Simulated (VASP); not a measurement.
# Hf2N (P-6m2) in VASP: a series of runs

Hf2N is run at these levels: PBE; tasks: single point, relaxation of cell and atoms.

Everything below comes from runs of VASP 6.6.1. Logs are shortened: lines on timing, memory, paths and dates and some standing lists are left out, and cuts for length are marked.

### 1 The cell of the first run

The structure is hexagonal, space group P-6m2 (No. 187). The conventional cell has a = 3.068 Å, b = 3.068 Å, c = 5.946 Å, α = 90.00°, β = 90.00°, γ = 120.00°. Within 3.1 Å of Hf (site symmetry 3m) lie 3 N at 2.30 Å and 8 Hf at 2.94 to 3.07 Å. Within 3.1 Å of N (site symmetry -6m2) lie 6 Hf at 2.30 Å and 6 N at 3.07 Å.

The cell was generated, and may not be a known phase.

### 2 Single point, PBE

Input file INCAR:

```
SYSTEM = Hf2N
PREC = Accurate
ENCUT = 600
EDIFF = 1E-6
ISMEAR = 0
SIGMA = 0.1
LREAL = .FALSE.
LASPH = .TRUE.
NELM = 120
ALGO = Normal
ISIF = 2
LWAVE = .FALSE.
LCHARG = .TRUE.
GGA = PE
LELF = .TRUE.
LVHAR = .TRUE.
NBANDS = 20
GGA_COMPAT = .FALSE.
```

Input file KPOINTS:

```
regular mesh
0
G
  9 9 2
  0 0 0
```

Input file POSCAR:

```
Hf2N
1.0
    3.0676987825     -0.0000000034      0.0000000000
   -1.5338493883      2.6567050785      0.0000000000
    0.0000000000      0.0000000000      5.9455552695
Hf N
2 1
Direct
    0.0000000000      0.0000000000      0.7470131339
    0.0000000000      0.0000000000      0.2529868661
    0.6666666667      0.3333333333      0.5000000000
```

Potentials or basis: VASP PAW PBE potentials, release 64 (Hf_pv, N).

On the command line:

```bash
$ cat potpaw_PBE.64/Hf_pv/POTCAR potpaw_PBE.64/N/POTCAR > POTCAR
$ mpirun -np 1 vasp_std > vasp.out
```

OUTCAR:

```text
SYSTEM = Hf2N
   PREC = Accurate
   ENCUT = 600
   EDIFF = 1E-6
   ISMEAR = 0
   LREAL = .FALSE.
   LASPH = .TRUE.
   NELM = 120
   ISIF = 2
   GGA = PE

 ion  position               nearest neighbor table
   1  0.000  0.000  0.747-   3 2.30   3 2.30   3 2.30   2 2.94   2 3.01
   2  0.000  0.000  0.253-   3 2.30   3 2.30   3 2.30   1 2.94   1 3.01
   3  0.667  0.333  0.500-   1 2.30   2 2.30   1 2.30   2 2.30   1 2.30   2 2.30

  LATTYP: Found a hexagonal cell.
 ALAT       =     3.0676987825
 C/A-ratio  =     1.9381157314

  Lattice vectors:

 A1 = (   3.0676987825,  -0.0000000034,   0.0000000000)
 A2 = (  -1.5338493883,   2.6567050785,   0.0000000000)
 A3 = (   0.0000000000,   0.0000000000,   5.9455552695)

Analysis of symmetry for initial positions (statically):
=====================================================================
 Subroutine PRICEL returns:
 Original cell was already a primitive cell.

 Routine SETGRP: Setting up the symmetry group for a
 hexagonal supercell.

 Subroutine GETGRP returns: Found 12 space group operations
 (whereof 12 operations were pure point group operations)
 out of a pool of 24 trial point group operations.

The static configuration has the point symmetry D_3h.

Analysis of symmetry for dynamics (positions and initial velocities):
=====================================================================
 Subroutine PRICEL returns:
 Original cell was already a primitive cell.

 Routine SETGRP: Setting up the symmetry group for a
 hexagonal supercell.

 Subroutine GETGRP returns: Found 12 space group operations
 (whereof 12 operations were pure point group operations)
 out of a pool of 24 trial point group operations.

The dynamic configuration has the point symmetry D_3h.

 Subroutine INISYM returns: Found 12 space group operations
 (whereof 12 operations are pure point group operations),
 and found     1 'primitive' translations

----------------------------------------------------------------------------------------

                                     Primitive cell

  volume of cell :      48.4561

  direct lattice vectors                    reciprocal lattice vectors
     3.067698782 -0.000000003  0.000000000     0.325977246  0.188203050  0.000000000
    -1.533849388  2.656705078  0.000000000     0.000000000  0.376406101  0.000000000
[... 83 lines left out ...]
   LASPH  =      T    aspherical Exc in radial PAW
   ENCUT  =  600.0 eV  44.10 Ry    6.64 a.u.   6.13  6.13 11.87*2*pi/ulx,y,z
   NELM   =    120;   NELMIN=  2; NELMDL= -5     # of ELM steps
   EDIFF  = 0.1E-05   stopping-criterion for ELM
   LREAL  =      F    real-space projection
   EDIFFG = 0.1E-04   stopping-criterion for IOM
   NSW    =      0    number of steps for IOM
   IBRION =     -1    ionic relax: 0-MD 1-quasi-New 2-CG
   NFREE  =      0    steps in history (QN), initial steepest desc. (CG)
   ISIF   =      2    stress and relaxation
   ISYM   =      2    0-nonsym 1-usesym 2-fastsym
   POTIM  = 0.5000    time-step for ionic-motion
   TEBEG  =    0.0;   TEEND  =   0.0 temperature during run
   PSTRESS=    0.0 pullay stress
   NELECT =      25.0000    total number of electrons
   NUPDOWN=      -1.0000    fix difference up-down
   EMIN   =  10.00;   EMAX   =-10.00  energy-range for DOS
   EFERMI =   0.00;   METHOD = LEGACY
   ISMEAR =     0;   SIGMA  =   0.10  broadening in eV -4-tet -1-fermi 0-gaus
   EFERMI_NEDOS =   21; number of points for ismear=-14 and -15
   IALGO  =     38    algorithm
   IMIX   =      4    mixing-type and parameters
     AMIX     =   0.40;   BMIX     =  1.00
     AMIX_MAG =   1.60;   BMIX_MAG =  1.00
  volume/ion in A,a.u.               =      16.15       109.00
  Fermi-wavevector in a.u.,A,eV,Ry     =   1.313022  2.481252 23.456809  1.724027
  Thomas-Fermi vector in A             =   2.443374
   LORBIT       =      0    0 simple, 1 ext, 2 COOP (PROOUT), +10 PAW based schemes
   GGA     = PE    functional components
   LHFCALC =     F    Hartree Fock is set to
   AEXX    =    0.0000 exact exchange contribution
   IVDW    =     0    specifies the selected vdW correction
   LEPSILON=     F    determine dielectric tensor
   LRPA    =     F    only Hartree local field effects (RPA)
 non-spin polarized calculation
 Gauss-broadening in eV      SIGMA  =   0.10
  energy-cutoff  :      600.00
  volume of cell :       48.46
 maximum number of plane-waves:      1632
 NGX is ok and might be reduce to    28
   NGX = 13   NGY = 13   NGZ = 23

 number of electron      25.0000000 magnetization

 Free energy of the ion-electron system (eV)
  ---------------------------------------------------
  ext. energy  EPLUGINS =         0.00000000
  ---------------------------------------------------
  free energy    TOTEN  =       -30.10752181 eV

  energy without entropy =      -30.09578542  energy(sigma->0) =      -30.10165361

 E-fermi :   5.4747     XC(G=0): -11.6649

 val. band max:        5.4545162031   @ k =   0.3333   0.1111   0.0000
 cond. band min:       5.4868294859   @ k =   0.4444   0.1111   0.0000
 fundamental gap:      0.0323132828
 Fermi energy:         5.4746891167

 k-point     1 :       0.0000    0.0000    0.0000
  band No.  band energies     occupation
      1     -25.6885      2.00000
      2     -24.8202      2.00000
      3     -24.6879      2.00000
      4     -24.6879      2.00000
      5     -24.6123      2.00000
      6     -24.6123      2.00000
[... 541 lines left out ...]
     19      11.6040      0.00000
     20      12.0882      0.00000

------------------------ aborting loop because EDIFF is reached ----------------------------------------

  FORCE on cell =-STRESS in cart. coord.  units (eV):
  Direction    XX          YY          ZZ          XY          YZ          ZX
  --------------------------------------------------------------------------------------
  -------------------------------------------------------------------------------------
  Total       -0.3109768     -0.3109768     -0.4054654     -0.0000000     -0.0000000     -0.0000000
  in kB      -10.2822945    -10.2822945    -13.4065137     -0.0000000     -0.0000000     -0.0000000
  external PRESSURE =     -11.3237009 kB  Pullay stress =       0.0000000 kB

 VOLUME and BASIS-vectors are now :
 -----------------------------------------------------------------------------
  energy-cutoff  :      600.00
  volume of cell :       48.46
      direct lattice vectors                 reciprocal lattice vectors
     3.067698782 -0.000000003  0.000000000     0.325977246  0.188203050  0.000000000
    -1.533849388  2.656705078  0.000000000     0.000000000  0.376406101  0.000000000
     0.000000000  0.000000000  5.945555269     0.000000000  0.000000000  0.168192869

 POSITION                                       TOTAL-FORCE (eV/Angst)
 -----------------------------------------------------------------------------------
      0.00000      0.00000      4.44141        -0.000000     -0.000000     -0.123513
      0.00000      0.00000      1.50415        -0.000000     -0.000000      0.123513
      1.53385      0.88557      2.97278         0.000000      0.000000      0.000000
 -----------------------------------------------------------------------------------
    total drift:                               -0.000000      0.000000      0.000000

  FREE ENERGIE OF THE ION-ELECTRON SYSTEM (eV)
  ---------------------------------------------------
  free  energy   TOTEN  =       -30.1075218110 eV

  energy  without entropy=      -30.0957854188  energy(sigma->0) =      -30.10165361
```

OSZICAR:

```text
N       E                     dE             d eps       ncg     rms          rms(c)
DAV:   1     0.954016952656E+02    0.95402E+02   -0.14591E+04   960   0.131E+03
DAV:   2    -0.277510929006E+02   -0.12315E+03   -0.11912E+03  1152   0.316E+02
DAV:   3    -0.335643745691E+02   -0.58133E+01   -0.57341E+01  1176   0.514E+01
DAV:   4    -0.336357336716E+02   -0.71359E-01   -0.71188E-01  1248   0.574E+00
DAV:   5    -0.336363153394E+02   -0.58167E-03   -0.58160E-03  1176   0.479E-01    0.635E+01
DAV:   6    -0.303971026183E+02    0.32392E+01   -0.18102E+01  1168   0.221E+01    0.463E+01
DAV:   7    -0.303018638186E+02    0.95239E-01   -0.36966E+00  1144   0.107E+01    0.166E+01
DAV:   8    -0.301123349824E+02    0.18953E+00   -0.89086E-01  1180   0.534E+00    0.247E+00
DAV:   9    -0.301091703443E+02    0.31646E-02   -0.89434E-02  1100   0.167E+00    0.204E+00
DAV:  10    -0.301090391293E+02    0.13122E-03   -0.25610E-02  1128   0.939E-01    0.181E+00
DAV:  11    -0.301076263008E+02    0.14128E-02   -0.10807E-02  1136   0.565E-01    0.531E-01
DAV:  12    -0.301075446138E+02    0.81687E-04   -0.49429E-04  1132   0.143E-01    0.310E-01
DAV:  13    -0.301075218082E+02    0.22806E-04   -0.17221E-04  1160   0.661E-02    0.152E-02
DAV:  14    -0.301075218110E+02   -0.28415E-08   -0.42589E-06  1144   0.149E-02
   1 F= -.30107522E+02 E0= -.30101654E+02  d E =-.117364E-01
```

stdout:

```text
POSCAR found type information on POSCAR HfN
 POSCAR found :  2 types and       3 ions
 scaLAPACK will be used
 LDA part: xc-table for (Slater+PW92), standard interpolation
 POSCAR, INCAR and KPOINTS ok, starting setup
 FFT: planning ... GRIDC
 FFT: planning ... GRID_SOFT
 FFT: planning ... GRID
 WAVECAR not read
 entering main loop
```

Run time: 35 s. Hardware: 1 thread of Intel Xeon 8481C, shared host; peak memory 0.2 GiB.

Results:

```
Free energy            : -30.1075 eV
Pressure               : -1.1 GPa
Largest force          : 0.124 eV/Å
Band gap on the k mesh : zero (an odd number of electrons rules out a gap without spin polarisation)
```

Forces in eV/Å, atoms in the order of the input:
```
Hf   0.000  0.000 -0.124
Hf   0.000  0.000  0.124
N    0.000  0.000  0.000
```

Caveat: the k points lie up to 0.53 Å⁻¹ apart, too coarse for converged energies and pressures of a metal; spin-orbit coupling is left out, which moves the levels of the heavy elements.

### 3 Relaxation of cell and atoms, PBE

This run uses another cell than the first one.

Input file INCAR:

```
SYSTEM = Hf2N
PREC = Accurate
ENCUT = 600
EDIFF = 1E-7
ISMEAR = 0
SIGMA = 0.1
LREAL = .False.
LASPH = .True.
NELM = 120
ALGO = Normal
ISIF = 3
LWAVE = .False.
LCHARG = .False.
GGA = PE
IBRION = 2
NSW = 90
EDIFFG = -0.04
GGA_COMPAT = .False.
NELMIN = 4
```

Input file KPOINTS:

```
Automatic mesh
0
Gamma
  9 9 2
  0 0 0
```

Input file POSCAR:

```
Hf2N
1.0
    2.5896622900      0.0000000000      0.0000000000
   -1.2948311400      2.2427133300      0.0000000000
    0.0000000000      0.0000000000     11.3783144300
Hf N
2 1
Direct
    0.0000000000      0.0000000000      0.6054215400
    0.0000000000      0.0000000000      0.3945784600
    0.6666666700      0.3333333300      0.5000000000
```

Potentials or basis: VASP PAW PBE potentials, release 64 (Hf_pv, N).

On the command line:

```bash
$ cat potpaw_PBE.64/Hf_pv/POTCAR potpaw_PBE.64/N/POTCAR > POTCAR
$ mpirun -np 1 vasp_std > vasp.out
```

Wall time 8.9 min (1 thread of Intel Xeon 8481C, shared host); peak memory 0.26 GiB.

It converged, with:

```
Free energy                           : -28.6270 eV
Relaxed cell                          : a = 3.048 Å, b = 3.048 Å, c = 11.279 Å, α = 90.00°, β = 90.00°, γ = 120.00°
Space group after relaxing (to 0.1 Å) : P-6m2 (No. 187)
Largest force after relaxing          : 0.036 eV/Å
Band gap on the k mesh                : zero (an odd number of electrons rules out a gap without spin polarisation)
```

Forces on the atoms (eV/Å):
```
Hf   0.000  0.000  0.036
Hf   0.000  0.000 -0.036
N    0.000  0.000  0.000
```

Final structure:
```
CELL_PARAMETERS angstrom
3.04773 0.00000 0.00000
-1.52387 2.63942 0.00000
0.00000 0.00000 11.27869
ATOMIC_POSITIONS crystal
Hf 0.00000 0.00000 0.62853
Hf 0.00000 0.00000 0.37147
N 0.66667 0.33333 0.50000
```

Levels at points of the mesh, in eV from the Fermi level:
```
           k point  band 9  band 10  band 11  band 12  band 13  band 14  band 15  band 16
(0.00, 0.00, 0.00)   -3.39    -3.05    -3.05    -0.76    -0.75     1.66     1.66     1.94
(0.00, 0.00, 0.50)   -3.39    -3.05    -3.05    -0.82    -0.70     1.66     1.66     1.84
```

Caveat: there is no dipole correction, which matters where the two faces differ; the relaxation moved the vacuum too, so the length across it says nothing of the material; spin-orbit coupling is left out, which moves the levels of the heavy elements.

The gap in the log of VASP goes by the Fermi energy; the results here count the filled bands.